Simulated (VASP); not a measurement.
Hf:

```
CELL_PARAMETERS angstrom
-1.74629 1.74629 1.74629
1.74629 -1.74629 1.74629
1.74629 1.74629 -1.74629
ATOMIC_POSITIONS crystal
Hf 0.00000 0.00000 0.00000
```

This isn't the form of Hf at room conditions, which is hcp.

Base run:

* Program: VASP 6.6.1
* Functional: PBEsol
* Potentials or basis: VASP PAW PBE potentials, release 64 (Hf_pv)
* Cutoff: 500 eV
* k mesh: 15 × 15 × 15
* Occupations: fermi-dirac, width 0.08 eV
* Spin: no spin polarisation

Its results: band gap on the k mesh zero (bands 5 and 6 overlap by 2.35 eV); pressure -0.3 GPa.

The run is repeated on the same cell with these changes: dispersion from none to D3(BJ). What comes out?

Band gap on the k mesh zero (bands 5 and 6 overlap by 2.35 eV); pressure -4.4 GPa.

Dispersion adds attraction, which lowers the pressure at fixed volume and, as a term added to the energy, leaves the levels alone.

Caveats: the PAW data sets were made with another functional, which shifts forces and pressure a little; spin-orbit coupling is left out, which moves the levels of the heavy elements; three body term missing (at least some runs); the cell stands under tension (at least some runs).

Wall-clock times: PBEsol single point, 15 s on one MPI rank of Intel Xeon 8481C; PBEsol+D3(BJ) single point, 21 s on one MPI rank of Intel Xeon (Emerald Rapids). Launch command: `mpirun -np 1 vasp_std > vasp.out`. Each time covers all that its run computed. The hosts were shared, so the times are rough.
